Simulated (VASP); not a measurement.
Crystal: GaSb.

```
Ga Sb
1.0
     3.05900    3.05900    0.00000
    -3.05900    3.05900    0.00000
     0.00000    3.05900    3.05900
Ga Sb
1 1
Direct
  0.00000 0.00000 0.00000
  0.75000 0.25000 0.50000
```

| Property | Result |
| --- | --- |
| Program | VASP 6.6.1 |
| Task | relaxation of cell and atoms |
| Functional | LDA |
| Potentials or basis | VASP PAW LDA potentials, release 64 (Ga_d, Sb) |
| Cutoff | 500 eV |
| k mesh | 10 × 10 × 10 |
| Occupations | fermi-dirac, width 0.1 eV |
| Spin | no spin polarisation |

At the start: pressure -1.6 GPa; volume 28.62 Å³/atom.

How do energy, volume and symmetry change on relaxing?

Over 3 steps the energy falls by 4.2 meV/atom and the volume is 27.78 Å³/atom (-3.0 %); space group F-43m (No. 216, to 0.1 Å) before and after.

Step by step:
| step | energy change (eV) | largest force (eV/Å) | pressure (GPa) | volume (Å³) |
| --- | --- | --- | --- | --- |
| 1 | 0.0000 | 0.0000 | -1.56 | 57.25 |
| 2 | -0.0073 | 0.0000 | 0.61 | 54.97 |
| 3 | -0.0084 | 0.0000 | 0.00 | 55.56 |

Final structure:
```xyz
2
Lattice="3.0286 3.0286 0.0000 -3.0286 3.0286 0.0000 0.0000 3.0286 3.0286" Properties=species:S:1:pos:R:3 pbc="T T T"
Ga    0.0000    0.0000    0.0000
Sb    1.5143    4.5429    1.5143
```

The LDA cell relaxation behind this (2 atoms in its input) took 75 s of wall time on one MPI rank of Intel Xeon 8481C. Launch command: `mpirun -np 1 vasp_std > vasp.out`. The host was shared, so the time is rough.
